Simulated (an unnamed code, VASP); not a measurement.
# Two plane-wave programs on TaGe3W2

```xyz
6
Lattice="3.6383 0.0000 0.0000 0.0000 3.6383 0.0000 0.0000 0.0000 10.0444" Properties=species:S:1:pos:R:3 pbc="T T T"
Ta    0.0000    0.0000    0.0000
Ge    0.0000    0.0000    2.5803
Ge    0.0000    0.0000    7.4640
Ge    1.8192    1.8192    0.0000
W     0.0000    0.0000    5.0222
W     1.8192    1.8192    5.0222
```

Alike in both runs: task relaxation of cell and atoms; functional PBE; k mesh 10 × 10 × 4; occupations gaussian, width 0.1 eV; no spin polarisation.

|  | VASP | unnamed code |
| --- | --- | --- |
| version | VASP 6.6.1 | unnamed code |
| potentials or method | VASP PAW PBE potentials, release 64 (Ta_pv, Ge_d, W_sv) | scalar-relativistic, plane waves, PAW |
| plane-wave cutoff (eV) | 600 | 420 |
| valence electrons in the cell | 81 | 83 |

```tsv
	VASP	unnamed code	unnamed code less VASP
gap on the k mesh at the Fermi level, each at its own relaxed structure (eV)	none	none	-
relaxed volume (Å³/atom)	22.30	22.25	-0.047
relaxed length of the cell vector where the two differ most in proportion (Å)	3.642	3.638	-0.0035
```

A gap of «none» marks a metal or a gap that the smearing closes. VASP's potentials hold 81 valence electrons a cell and the unnamed code's 83, so a difference there can come from the potentials and not from the codes.

Spin-orbit coupling is off throughout.

How long it took:

- unnamed code: 97 s of wall time on 1 thread of an Arm Neoverse V2, started by `dft run input.yaml --threads 1 --pin off --max-ram 2560MiB --backend cpu --events-out ev --progress --plain --runs-dir out`.

Each run was timed once on a host shared with other jobs, which can slow it. The unnamed code's time covers its whole relaxation, of 4 steps. The unnamed code was a development build. These times show the scale of the cost.
